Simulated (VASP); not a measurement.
Input of a VASP 6.6.1 run:

The input INCAR:

```
SYSTEM = H4CO
PREC     = Accurate       ! precision mode
ENCUT    = 520            ! plane-wave cutoff, eV
EDIFF    = 1E-6           ! SCF threshold, eV
ISMEAR   = 0              ! smearing method
SIGMA    = 0.005          ! smearing width, eV
LREAL    = .False.        ! projectors in reciprocal space
LASPH    = .True.         ! aspherical terms in the spheres
NELM     = 120            ! most SCF steps
ALGO     = Normal         ! electronic algorithm
ISIF     = 2              ! what is computed and relaxed
LWAVE    = .False.        ! write WAVECAR
LCHARG   = .True.         ! write CHGCAR
GGA      = PS             ! functional
LELF     = .True.         ! ELF
LVHAR    = .True.       
NBANDS   = 16             ! bands
GGA_COMPAT= .False.      
NELMDL   = -8
```

Contents of KPOINTS:

```
Automatic mesh
0
Gamma
  1 1 1
  0 0 0
```

POSCAR

```
H4CO
1.0
   12.7722774153      0.0000000000      0.0000000000
    0.0000000000     13.2722774153      0.0000000000
    0.0000000000      0.0000000000     13.7722774153
O C H
1 1 4
Direct
    0.5855749400      0.4961883600      0.4806106600
    0.4751599300      0.4999257200      0.4959720400
    0.6188594100      0.5357746000      0.5310367600
    0.4522440900      0.4670959500      0.5664217500
    0.4392003700      0.4550372600      0.4380507000
    0.4441355500      0.5773431000      0.4913742300
```

Potentials or basis: VASP PAW PBE potentials, release 64 (O, C, H).

Run with:

```console
$ cat potpaw_PBE.64/O/POTCAR potpaw_PBE.64/C/POTCAR potpaw_PBE.64/H/POTCAR > POTCAR
$ mpirun -np 1 vasp_gam > vasp.out
```

(1) Estimate the gap between the frontier levels.

(2) What does it give for the largest force?

Results:

(1) 5.59 eV.

(2) 0.264 eV/Å.

Caveat: the PAW data sets were made with another functional, which shifts forces and pressure a little.

Timing: the PBEsol single point behind this (6 atoms in its input) took 4 min of wall time on one MPI rank of Intel Xeon 8481C. The host was shared with other jobs.
